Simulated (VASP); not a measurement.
# SrTiO3 (Pm-3m) in VASP: further runs

Runs on SrTiO3. Level: PBE. Tasks: single point, relaxation of cell and atoms.

All numbers are computed with VASP 6.6.1; they aren't measurements. Logs are shortened: lines on timing, memory, paths and dates and some standing lists are left out, and cuts for length are marked.

## (1) The cell of the first run

Symmetry: Pm-3m, No. 221, cubic system. Conventional cell: a = 3.934 Å, b = 3.934 Å, c = 3.934 Å, α = 90.00°, β = 90.00°, γ = 90.00°. Within 3.7 Å of Sr (site symmetry m-3m) lie 12 O at 2.78 Å and 8 Ti at 3.41 Å. Within 2.6 Å of Ti (site symmetry m-3m) lie 6 O at 1.97 Å. Within 2.6 Å of O (site symmetry 4/mmm) lie 2 Ti at 1.97 Å.

## (2) Single point, PBE

INCAR reads:

```
ALGO = Normal
EDIFF = 1E-6
ENCUT = 600
GGA = PE
GGA_COMPAT = F
ISIF = 2
ISMEAR = 0
LASPH = T
LCHARG = F
LREAL = F
LWAVE = F
NBANDS = 28
NELM = 120
PREC = Accurate
SIGMA = 0.1
```

KPOINTS reads:

```
k-points
0
Gamma
  4 4 4
```

POSCAR reads:

```
SrTiO3
1.0
    3.9341258812      0.0000000000      0.0000000000
    0.0000000000      3.9341258812      0.0000000000
    0.0000000000      0.0000000000      3.9341258812
Sr Ti O
1 1 3
Direct
    0.0000000000      0.0000000000      0.0000000000
    0.5000000000      0.5000000000      0.5000000000
    0.5000000000      0.0000000000      0.5000000000
    0.5000000000      0.5000000000      0.0000000000
    0.0000000000      0.5000000000      0.5000000000
```

Potentials or basis: VASP PAW PBE potentials, release 64 (Sr_sv, Ti_sv, O).

Launch:

```sh
> cat potpaw_PBE.64/Sr_sv/POTCAR potpaw_PBE.64/Ti_sv/POTCAR potpaw_PBE.64/O/POTCAR > POTCAR
> mpirun -np 1 vasp_std > vasp.out
```

OUTCAR:

```text
EDIFF = 1E-6
   ENCUT = 600
   GGA = PE
   ISIF = 2
   ISMEAR = 0
   LASPH = T
   LREAL = F
   NELM = 120
   PREC = Accurate

 ion  position               nearest neighbor table
   1  0.000  0.000  0.000-   3 2.78   4 2.78   5 2.78   3 2.78   5 2.78   4 2.78   5 2.78   5 2.78
                             3 2.78   4 2.78   3 2.78   4 2.78   2 3.41   2 3.41   2 3.41   2 3.41
   2  0.500  0.500  0.500-   3 1.97   4 1.97   5 1.97   4 1.97   3 1.97   5 1.97   1 3.41   1 3.41
                             1 3.41   1 3.41   1 3.41   1 3.41   1 3.41   1 3.41
   3  0.500  0.000  0.500-   2 1.97   2 1.97   1 2.78   1 2.78   1 2.78   1 2.78
   4  0.500  0.500  0.000-   2 1.97   2 1.97   1 2.78   1 2.78   1 2.78   1 2.78
   5  0.000  0.500  0.500-   2 1.97   2 1.97   1 2.78   1 2.78   1 2.78   1 2.78

  LATTYP: Found a simple cubic cell.
 ALAT       =     3.9341258812

  Lattice vectors:

 A1 = (   3.9341258812,   0.0000000000,   0.0000000000)
 A2 = (   0.0000000000,   3.9341258812,   0.0000000000)
 A3 = (   0.0000000000,   0.0000000000,   3.9341258812)

Analysis of symmetry for initial positions (statically):
=====================================================================
 Subroutine PRICEL returns:
 Original cell was already a primitive cell.

 Routine SETGRP: Setting up the symmetry group for a
 simple cubic supercell.

 Subroutine GETGRP returns: Found 48 space group operations
 (whereof 48 operations were pure point group operations)
 out of a pool of 48 trial point group operations.

The static configuration has the point symmetry O_h .

Analysis of symmetry for dynamics (positions and initial velocities):
=====================================================================
 Subroutine PRICEL returns:
 Original cell was already a primitive cell.

 Routine SETGRP: Setting up the symmetry group for a
 simple cubic supercell.

 Subroutine GETGRP returns: Found 48 space group operations
 (whereof 48 operations were pure point group operations)
 out of a pool of 48 trial point group operations.

The dynamic configuration has the point symmetry O_h .

 Subroutine INISYM returns: Found 48 space group operations
 (whereof 48 operations are pure point group operations),
 and found     1 'primitive' translations

----------------------------------------------------------------------------------------

                                     Primitive cell

  volume of cell :      60.8898

  direct lattice vectors                    reciprocal lattice vectors
     3.934125881  0.000000000  0.000000000     0.254186071  0.000000000  0.000000000
     0.000000000  3.934125881  0.000000000     0.000000000  0.254186071  0.000000000
     0.000000000  0.000000000  3.934125881     0.000000000  0.000000000  0.254186071

  length of vectors
     3.934125881  3.934125881  3.934125881     0.254186071  0.254186071  0.254186071

  position of ions in fractional coordinates (direct lattice)
     0.000000000  0.000000000  0.000000000
     0.500000000  0.500000000  0.500000000
     0.500000000  0.000000000  0.500000000
     0.500000000  0.500000000  0.000000000
     0.000000000  0.500000000  0.500000000

  ion indices of the primitive-cell ions
   primitive index   ion index
                 1           1
                 2           2
                 3           3
                 4           4
                 5           5

----------------------------------------------------------------------------------------

 KPOINTS: k-points

Automatic generation of k-mesh.
 Grid dimensions read from file:
 generate k-points for:    4    4    4

 Generating k-lattice:

  Cartesian coordinates                     Fractional coordinates (reciprocal lattice)
     0.063546518  0.000000000  0.000000000     0.250000000  0.000000000  0.000000000
     0.000000000  0.063546518  0.000000000     0.000000000  0.250000000  0.000000000
     0.000000000  0.000000000  0.063546518     0.000000000  0.000000000  0.250000000

  Length of vectors
     0.063546518  0.063546518  0.063546518

  Shift w.r.t. Gamma in fractional coordinates (k-lattice)
     0.000000000  0.000000000  0.000000000

 Subroutine IBZKPT returns following result:
 ===========================================

 Found     10 irreducible k-points:

 Following reciprocal coordinates:
            Coordinates               Weight
  0.000000  0.000000  0.000000      1.000000
  0.250000  0.000000  0.000000      6.000000
  0.500000  0.000000  0.000000      3.000000
  0.250000  0.250000  0.000000     12.000000
  0.500000  0.250000  0.000000     12.000000
  0.500000  0.500000  0.000000      3.000000
  0.250000  0.250000  0.250000      8.000000
  0.500000  0.250000  0.250000     12.000000
  0.500000  0.500000  0.250000      6.000000
  0.500000  0.500000  0.500000      1.000000
   k-points           NKPTS =     10   k-points in BZ     NKDIM =     10   number of bands    NBANDS=     28
   number of dos      NEDOS =    301   number of ions     NIONS =      5
   total plane-waves  NPLWV =  32768
   dimension x,y,z NGX =    32 NGY =   32 NGZ =   32
   dimension x,y,z NGXF=    64 NGYF=   64 NGZF=   64
   ions per type =               1   1   3
   NGX,Y,Z   is equivalent  to a cutoff of  13.52, 13.52, 13.52 a.u.
   NGXF,Y,Z  is equivalent  to a cutoff of  27.04, 27.04, 27.04 a.u.
 SYSTEM =  unknown system
   PREC   = accura    normal or accurate (medium, high low for compatibility)
   ISTART =      0    job   : 0-new  1-cont  2-samecut
   ICHARG =      2    charge: 1-file 2-atom 10-const
   ISPIN  =      1    spin polarized calculation?
   LNONCOLLINEAR =      F non collinear calculations
   LSORBIT =      F    spin-orbit coupling
   LASPH  =      T    aspherical Exc in radial PAW
   ENCUT  =  600.0 eV  44.10 Ry    6.64 a.u.   7.86  7.86  7.86*2*pi/ulx,y,z
   NELM   =    120;   NELMIN=  2; NELMDL= -5     # of ELM steps
   EDIFF  = 0.1E-05   stopping-criterion for ELM
   LREAL  =      F    real-space projection
   EDIFFG = 0.1E-04   stopping-criterion for IOM
   NSW    =      0    number of steps for IOM
   IBRION =     -1    ionic relax: 0-MD 1-quasi-New 2-CG
   NFREE  =      0    steps in history (QN), initial steepest desc. (CG)
   ISIF   =      2    stress and relaxation
   ISYM   =      2    0-nonsym 1-usesym 2-fastsym
   POTIM  = 0.5000    time-step for ionic-motion
   TEBEG  =    0.0;   TEEND  =   0.0 temperature during run
   PSTRESS=    0.0 pullay stress
   NELECT =      40.0000    total number of electrons
   NUPDOWN=      -1.0000    fix difference up-down
   EMIN   =  10.00;   EMAX   =-10.00  energy-range for DOS
   EFERMI =   0.00;   METHOD = LEGACY
   ISMEAR =     0;   SIGMA  =   0.10  broadening in eV -4-tet -1-fermi 0-gaus
   EFERMI_NEDOS =   21; number of points for ismear=-14 and -15
   IALGO  =     38    algorithm
   IMIX   =      4    mixing-type and parameters
     AMIX     =   0.40;   BMIX     =  1.00
     AMIX_MAG =   1.60;   BMIX_MAG =  1.00
  volume/ion in A,a.u.               =      12.18        82.18
  Fermi-wavevector in a.u.,A,eV,Ry     =   1.423137  2.689338 27.556120  2.025318
  Thomas-Fermi vector in A             =   2.543766
   LORBIT       =      0    0 simple, 1 ext, 2 COOP (PROOUT), +10 PAW based schemes
   GGA     = PE    functional components
   LHFCALC =     F    Hartree Fock is set to
   AEXX    =    0.0000 exact exchange contribution
   IVDW    =     0    specifies the selected vdW correction
   LEPSILON=     F    determine dielectric tensor
   LRPA    =     F    only Hartree local field effects (RPA)
 non-spin polarized calculation
 Gauss-broadening in eV      SIGMA  =   0.10
  energy-cutoff  :      600.00
  volume of cell :       60.89
 maximum number of plane-waves:      2048
 NGX is ok and might be reduce to    32

 number of electron      39.9999974 magnetization

 Free energy of the ion-electron system (eV)
  ---------------------------------------------------
  ext. energy  EPLUGINS =         0.00000000
  ---------------------------------------------------
  free energy    TOTEN  =       -40.09152805 eV

  energy without entropy =      -40.09152805  energy(sigma->0) =      -40.09152805

 E-fermi :   4.6112     XC(G=0): -11.1534

 val. band max:        3.9876113913   @ k =   0.5000   0.5000   0.5000
 cond. band min:       5.7835066611   @ k =   0.0000   0.0000   0.0000
 fundamental gap:      1.7958952698
 Fermi energy:         4.6112248219

 k-point     1 :       0.0000    0.0000    0.0000
  band No.  band energies     occupation
      1     -52.5942      2.00000
      2     -28.8742      2.00000
      3     -28.8253      2.00000
      4     -28.8253      2.00000
      5     -28.8253      2.00000
      6     -13.3604      2.00000
[... 20 lines left out ...]
     27       9.3643      0.00000
     28      10.0018      0.00000

 k-point     2 :       0.2500    0.0000    0.0000
  band No.  band energies     occupation
      1     -52.5936      2.00000
      2     -28.9332      2.00000
      3     -28.8240      2.00000
      4     -28.8240      2.00000
      5     -28.7875      2.00000
      6     -13.4263      2.00000
[... 20 lines left out ...]
     27      10.2763      0.00000
     28      11.3802      0.00000

 k-point     3 :       0.5000    0.0000    0.0000
  band No.  band energies     occupation
      1     -52.5929      2.00000
      2     -28.9749      2.00000
      3     -28.8228      2.00000
      4     -28.8228      2.00000
      5     -28.7666      2.00000
      6     -13.5707      2.00000
[... 20 lines left out ...]
     27      11.2971      0.00000
     28      11.9313      0.00000

 k-point     4 :       0.2500    0.2500    0.0000
  band No.  band energies     occupation
      1     -52.5929      2.00000
      2     -28.9279      2.00000
      3     -28.8562      2.00000
      4     -28.8228      2.00000
      5     -28.7821      2.00000
      6     -13.2869      2.00000
[... 144 lines left out ...]
     27      12.1571      0.00000
     28      12.1777      0.00000

 k-point     9 :       0.5000    0.5000    0.2500
  band No.  band energies     occupation
      1     -52.5909      2.00000
      2     -28.8854      2.00000
      3     -28.8854      2.00000
      4     -28.8522      2.00000
      5     -28.8279      2.00000
      6     -12.4150      2.00000
[... 20 lines left out ...]
     27      11.9189      0.00000
     28      12.0942      0.00000

 k-point    10 :       0.5000    0.5000    0.5000
  band No.  band energies     occupation
      1     -52.5903      2.00000
      2     -28.8838      2.00000
      3     -28.8838      2.00000
      4     -28.8838      2.00000
      5     -28.8197      2.00000
      6     -12.0771      2.00000
[... 20 lines left out ...]
     27      12.0941      0.00000
     28      12.0941      0.00000

------------------------ aborting loop because EDIFF is reached ----------------------------------------

  FORCE on cell =-STRESS in cart. coord.  units (eV):
  Direction    XX          YY          ZZ          XY          YZ          ZX
  --------------------------------------------------------------------------------------
  -------------------------------------------------------------------------------------
  Total        0.2974603      0.2974603      0.2974603      0.0000000     -0.0000000      0.0000000
  in kB        7.8269903      7.8269903      7.8269903      0.0000000     -0.0000000      0.0000000
  external PRESSURE =       7.8269903 kB  Pullay stress =       0.0000000 kB

 VOLUME and BASIS-vectors are now :
 -----------------------------------------------------------------------------
  energy-cutoff  :      600.00
  volume of cell :       60.89
      direct lattice vectors                 reciprocal lattice vectors
     3.934125881  0.000000000  0.000000000     0.254186071  0.000000000  0.000000000
     0.000000000  3.934125881  0.000000000     0.000000000  0.254186071  0.000000000
     0.000000000  0.000000000  3.934125881     0.000000000  0.000000000  0.254186071

 POSITION                                       TOTAL-FORCE (eV/Angst)
 -----------------------------------------------------------------------------------
      0.00000      0.00000      0.00000         0.000000      0.000000      0.000000
      1.96706      1.96706      1.96706         0.000000      0.000000      0.000000
      1.96706      0.00000      1.96706         0.000000      0.000000      0.000000
      1.96706      1.96706      0.00000         0.000000      0.000000      0.000000
      0.00000      1.96706      1.96706         0.000000      0.000000      0.000000
 -----------------------------------------------------------------------------------
    total drift:                                0.000000     -0.000000     -0.000000

  FREE ENERGIE OF THE ION-ELECTRON SYSTEM (eV)
  ---------------------------------------------------
  free  energy   TOTEN  =       -40.0915280459 eV

  energy  without entropy=      -40.0915280459  energy(sigma->0) =      -40.09152805
```

Run time: 24 s. Hardware: 1 thread of Intel Xeon 8481C, shared host; peak memory 0.18 GiB.

What came out:

| Property | Result |
| --- | --- |
| Free energy | -40.0915 eV |
| Pressure | 0.8 GPa |
| Band gap on the k mesh | 1.80 eV (least direct gap 2.16 eV) |

(Continued in part 2 of 2.)
